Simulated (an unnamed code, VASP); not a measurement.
Al2Ru in VASP and in the unnamed code

```
Al Ru
1.0
    -1.58076    1.59698    4.25582
     1.54638   -1.54672    4.22454
     1.56145    1.52740   -4.23725
Al Ru
2 1
Direct
  0.63676 0.68697 0.01611
  0.31209 0.36472 0.02644
  0.00039 0.99381 0.02013
```

Change from the starting cell: ecut displaced: 600 eV.

Alike in both runs: task single point; functional PBEsol; k mesh 10 × 10 × 12; occupations gaussian, width 0.1 eV; no spin polarisation.

|  | VASP | unnamed code |
| --- | --- | --- |
| version | VASP 6.6.1 | unnamed code |
| potentials or method | VASP PAW PBE potentials, release 64 (Al, Ru_pv), cutoff 520 eV | scalar-relativistic, plane waves, PAW |
| valence electrons in the cell | 20 | 22 |

```tsv
	VASP	unnamed code	unnamed code less VASP
gap on the k mesh at the Fermi level (eV)	none	none	-
pressure (GPa)	-0.4	-0.5	-0.10
traceless stress, the component that is largest in VASP (GPa)	-4.16	-4.19	-0.024
rms of the force components (eV/Å)	0.581	0.578	-0.0033
```

VASP's potentials were made for PBE, not for PBEsol. Atom by atom the forces differ by 0.004 eV/Å (rms over components). A gap of «none» marks a metal or a gap that the smearing closes. VASP's potentials hold 20 valence electrons a cell and the unnamed code's 22, so a difference there can come from the potentials and not from the codes.

Cost of the runs:

- unnamed code: 23 s of wall time on 1 thread of an Intel Xeon 6975P-C (Granite Rapids), started by `dft run input.yaml --threads 1 --pin off --max-ram 2560MiB --backend cpu --events-out ev --progress --plain --runs-dir out`.

Each run was timed once on a shared host, so it is rough. A time includes anything else that the run computed. The unnamed code was a development build. These times show the scale of the cost.
